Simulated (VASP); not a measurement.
# LiSn2 in VASP: further runs

Runs on LiSn2. Level: PBE. Tasks: single point, relaxation of cell and atoms.

Program: VASP 6.6.1. These are calculated values, not measurements. Logs are shortened: lines on timing, memory, paths and dates and some standing lists are left out, and cuts for length are marked.

## 1. The cell of the first run

The typed cell holds 3 atoms: a = 5.083 Å, b = 5.083 Å, c = 3.482 Å, α = 90.00°, β = 90.00°, γ = 120.00°.

The cell was generated, and may not be a known phase.

## 2. Single point, PBE

INCAR

```
ALGO     = Normal         # electronic algorithm
EDIFF    = 1E-7           # SCF threshold, eV
ENCUT    = 520            # plane-wave cutoff, eV
GGA      = PE             # functional
ISIF     = 2              # what is computed and relaxed
ISMEAR   = 0              # smearing method
LASPH    = T              # aspherical terms in the spheres
LCHARG   = F              # write CHGCAR
LREAL    = F              # projectors in reciprocal space
LWAVE    = F              # write WAVECAR
NBANDS   = 22             # bands
NELM     = 80             # most SCF steps
PREC     = Accurate       # precision mode
SIGMA    = 0.1            # smearing width, eV
```

KPOINTS

```
k-points
0
Gamma
  6 6 4
```

POSCAR

```
LiSn2
1.0
    5.0825560164      0.0000000029      0.0000000000
   -2.5412780107      4.4016226249      0.0000000000
    0.0000000000      0.0000000000      3.4819185252
Li Sn
1 2
Direct
    0.0000000000      0.0000000000      0.6415188326
    0.3333333333      0.6666666667      0.1426896387
    0.6666666667      0.3333333333      0.1426896387
```

Potentials or basis: VASP PAW PBE potentials, release 64 (Li_sv, Sn_d).

Launch:

```sh
$ cat potpaw_PBE.64/Li_sv/POTCAR potpaw_PBE.64/Sn_d/POTCAR > POTCAR
$ mpirun -np 1 vasp_std > vasp.out
```

OUTCAR:

```text
EDIFF = 1E-7
   ENCUT = 520
   GGA = PE
   ISIF = 2
   ISMEAR = 0
   LASPH = T
   LREAL = F
   NELM = 80
   PREC = Accurate

 ion  position               nearest neighbor table
   1  0.000  0.000  0.642-
   2  0.333  0.667  0.143-   3 2.93   3 2.93   3 2.93
   3  0.667  0.333  0.143-   2 2.93   2 2.93   2 2.93

  LATTYP: Found a hexagonal cell.
 ALAT       =     5.0825560164
 C/A-ratio  =     0.6850723364

  Lattice vectors:

 A1 = (   5.0825560164,   0.0000000029,   0.0000000000)
 A2 = (  -2.5412780107,   4.4016226249,   0.0000000000)
 A3 = (   0.0000000000,   0.0000000000,   3.4819185252)

Analysis of symmetry for initial positions (statically):
=====================================================================
 Subroutine PRICEL returns:
 Original cell was already a primitive cell.

 Routine SETGRP: Setting up the symmetry group for a
 hexagonal supercell.

 Subroutine GETGRP returns: Found 12 space group operations
 (whereof 12 operations were pure point group operations)
 out of a pool of 24 trial point group operations.

The static configuration has the point symmetry C_6v.

Analysis of symmetry for dynamics (positions and initial velocities):
=====================================================================
 Subroutine PRICEL returns:
 Original cell was already a primitive cell.

 Routine SETGRP: Setting up the symmetry group for a
 hexagonal supercell.

 Subroutine GETGRP returns: Found 12 space group operations
 (whereof 12 operations were pure point group operations)
 out of a pool of 24 trial point group operations.

The dynamic configuration has the point symmetry C_6v.

 Subroutine INISYM returns: Found 12 space group operations
 (whereof 12 operations are pure point group operations),
 and found     1 'primitive' translations

----------------------------------------------------------------------------------------

                                     Primitive cell

  volume of cell :      77.8957

  direct lattice vectors                    reciprocal lattice vectors
     5.082556016  0.000000003  0.000000000     0.196751398  0.113594473  0.000000000
    -2.541278011  4.401622625  0.000000000    -0.000000000  0.227188945  0.000000000
     0.000000000  0.000000000  3.481918525     0.000000000  0.000000000  0.287197989

  length of vectors
     5.082556016  5.082556016  3.481918525     0.227188945  0.227188945  0.287197989
[... 76 lines left out ...]
   LASPH  =      T    aspherical Exc in radial PAW
   ENCUT  =  520.0 eV  38.22 Ry    6.18 a.u.   9.45  9.45  6.47*2*pi/ulx,y,z
   NELM   =     80;   NELMIN=  2; NELMDL= -5     # of ELM steps
   EDIFF  = 0.1E-06   stopping-criterion for ELM
   LREAL  =      F    real-space projection
   EDIFFG = 0.1E-05   stopping-criterion for IOM
   NSW    =      0    number of steps for IOM
   IBRION =     -1    ionic relax: 0-MD 1-quasi-New 2-CG
   NFREE  =      0    steps in history (QN), initial steepest desc. (CG)
   ISIF   =      2    stress and relaxation
   ISYM   =      2    0-nonsym 1-usesym 2-fastsym
   POTIM  = 0.5000    time-step for ionic-motion
   TEBEG  =    0.0;   TEEND  =   0.0 temperature during run
   PSTRESS=    0.0 pullay stress
   NELECT =      31.0000    total number of electrons
   NUPDOWN=      -1.0000    fix difference up-down
   EMIN   =  10.00;   EMAX   =-10.00  energy-range for DOS
   EFERMI =   0.00;   METHOD = LEGACY
   ISMEAR =     0;   SIGMA  =   0.10  broadening in eV -4-tet -1-fermi 0-gaus
   EFERMI_NEDOS =   21; number of points for ismear=-14 and -15
   IALGO  =     38    algorithm
   IMIX   =      4    mixing-type and parameters
     AMIX     =   0.40;   BMIX     =  1.00
     AMIX_MAG =   1.60;   BMIX_MAG =  1.00
  volume/ion in A,a.u.               =      25.97       175.22
  Fermi-wavevector in a.u.,A,eV,Ry     =   1.204178  2.275567 19.729072  1.450046
  Thomas-Fermi vector in A             =   2.339911
   LORBIT       =      0    0 simple, 1 ext, 2 COOP (PROOUT), +10 PAW based schemes
   GGA     = PE    functional components
   LHFCALC =     F    Hartree Fock is set to
   AEXX    =    0.0000 exact exchange contribution
   IVDW    =     0    specifies the selected vdW correction
   LEPSILON=     F    determine dielectric tensor
   LRPA    =     F    only Hartree local field effects (RPA)
 non-spin polarized calculation
 Gauss-broadening in eV      SIGMA  =   0.10
  energy-cutoff  :      520.00
  volume of cell :       77.90
 maximum number of plane-waves:      2136
 NGX is ok and might be reduce to    40

 number of electron      31.0000005 magnetization

 Free energy of the ion-electron system (eV)
  ---------------------------------------------------
  ext. energy  EPLUGINS =         0.00000000
  ---------------------------------------------------
  free energy    TOTEN  =        -9.84594541 eV

  energy without entropy =       -9.83799545  energy(sigma->0) =       -9.84197043

 E-fermi :   5.7106     XC(G=0):  -9.2158

 val. band max:        5.6827045572   @ k =   0.3333  -0.0000   0.5000
 cond. band min:       5.8436355702   @ k =   0.3333   0.1667   0.2500
 fundamental gap:      0.1609310130
 Fermi energy:         5.7105969414

 k-point     1 :       0.0000    0.0000    0.0000
  band No.  band energies     occupation
      1     -41.6923      2.00000
      2     -15.8082      2.00000
      3     -15.7573      2.00000
      4     -15.7573      2.00000
      5     -15.6854      2.00000
      6     -15.6854      2.00000
[... 514 lines left out ...]
     21      11.4931      0.00000
     22      11.4931      0.00000

------------------------ aborting loop because EDIFF is reached ----------------------------------------

  FORCE on cell =-STRESS in cart. coord.  units (eV):
  Direction    XX          YY          ZZ          XY          YZ          ZX
  --------------------------------------------------------------------------------------
  -------------------------------------------------------------------------------------
  Total        0.0860963      0.0860963     -0.1510320      0.0000000      0.0000000      0.0000000
  in kB        1.7708478      1.7708478     -3.1064608      0.0000000      0.0000000      0.0000000
  external PRESSURE =       0.1450783 kB  Pullay stress =       0.0000000 kB

 VOLUME and BASIS-vectors are now :
 -----------------------------------------------------------------------------
  energy-cutoff  :      520.00
  volume of cell :       77.90
      direct lattice vectors                 reciprocal lattice vectors
     5.082556016  0.000000003  0.000000000     0.196751398  0.113594473  0.000000000
    -2.541278011  4.401622625  0.000000000    -0.000000000  0.227188945  0.000000000
     0.000000000  0.000000000  3.481918525     0.000000000  0.000000000  0.287197989

 POSITION                                       TOTAL-FORCE (eV/Angst)
 -----------------------------------------------------------------------------------
      0.00000      0.00000      2.23372        -0.000000      0.000000      0.002322
     -0.00000      2.93442      0.49683         0.000000      0.000000     -0.001161
      2.54128      1.46721      0.49683        -0.000000     -0.000000     -0.001161
 -----------------------------------------------------------------------------------
    total drift:                               -0.000000     -0.000000      0.000232

  FREE ENERGIE OF THE ION-ELECTRON SYSTEM (eV)
  ---------------------------------------------------
  free  energy   TOTEN  =        -9.8459454149 eV

  energy  without entropy=       -9.8379954522  energy(sigma->0) =       -9.84197043
```

Wall time 23 s (1 thread of Intel Xeon 6975P-C (Granite Rapids), shared host); peak memory 0.21 GiB.

Results:

```yaml
Free_energy: -9.8459 eV
Band_gap_on_the_k_mesh: zero (an odd number of electrons rules out a gap without spin polarisation)
```

Forces on the atoms (eV/Å):
```
Li   0.000  0.000  0.002
Sn   0.000  0.000 -0.001
Sn   0.000  0.000 -0.001
```

Levels at points of the mesh, in eV from the Fermi level:
| k point | band 14 | band 15 | band 16 | band 17 | band 18 | band 19 |
| --- | --- | --- | --- | --- | --- | --- |
| (0.00, 0.00, 0.00) | -2.03 | -2.03 | 0.19 | 0.19 | 2.32 | 2.61 |
| (0.50, 0.00, 0.00) | -3.31 | -1.77 | 3.74 | 4.30 | 4.70 | 4.92 |
| (0.00, 0.00, 0.50) | -1.94 | -0.62 | -0.62 | 0.88 | 2.56 | 2.56 |
| (0.50, 0.00, 0.50) | -3.10 | -1.72 | -1.69 | -0.24 | 2.74 | 3.08 |

Caveat: the k points lie up to 0.45 Å⁻¹ apart, too coarse for converged energies and pressures of a metal; the cutoff is under 1.25 times the usual one of these potentials, so pressure, stress and relaxed cells hold a basis-set (Pulay) error; spin-orbit coupling is left out, which moves the levels of the heavy elements.

(Continued in part 2 of 2.)

The gap in the log of VASP goes by the Fermi energy; the results here count the filled bands.